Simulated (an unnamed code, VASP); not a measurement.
**ScCoO2: VASP beside the unnamed code**

```
Co Sc O
1.0
     3.15836    0.00000    0.00000
    -1.57918    2.73522    0.00000
     0.00000    0.00000   11.20348
Co Sc O
2 2 4
Direct
  0.33330 0.66670 0.25000
  0.66660 0.33330 0.75000
  0.00000 0.00000 0.00000
  0.00000 0.00000 0.50000
  0.33330 0.66670 0.08941
  0.66660 0.33330 0.58941
  0.33330 0.66670 0.41059
  0.66670 0.33340 0.91059
```

Alike in both runs: task single point; functional PBEsol; k mesh 10 × 10 × 3; occupations gaussian, width 0.1464 eV; no spin polarisation.

```csv
,VASP,unnamed code
version,VASP 6.6.1,unnamed code
potentials or method,"VASP PAW PBE potentials, release 64 (Co, Sc_sv, O)",PAW plane waves
plane-wave cutoff (eV),520,420
valence electrons in the cell,64,80
```

|  | VASP | unnamed code | unnamed code less VASP |
| --- | --- | --- | --- |
| gap on the k mesh at the Fermi level (eV) | none | none | - |
| pressure (GPa) | 1.7 | 0.8 | -0.88 |
| traceless stress, the component that is largest in VASP (GPa) | 2.80 | 2.89 | +0.092 |
| rms of the force components (eV/Å) | 0.086 | 0.059 | -0.0276 |

VASP's potentials were made for PBE, not for PBEsol. Atom by atom the forces differ by 0.028 eV/Å (rms over components). A gap of «none» marks a metal or a gap that the smearing closes. VASP's potentials hold 64 valence electrons a cell and the unnamed code's 80, so a difference there can come from the potentials and not from the codes. The unnamed code's warnings: structure snapped to symmetry.

Time and hardware:

|  | VASP | unnamed code |
| --- | --- | --- |
| wall time | not given | 34 s |
| run on | 1 core | 1 thread |
| processor | Intel Xeon Platinum 8488C (Sapphire Rapids) | Arm Neoverse V1 |
| launch command | `mpirun -np 1 vasp_std > vasp.out` | `dft run input.yaml --threads 1 --pin off --max-ram 2560MiB --backend cpu --events-out ev --progress --plain --runs-dir out` |

Each run was timed once on a host shared with other jobs, which can slow it. A time includes anything else that the run computed. The unnamed code was a development build.
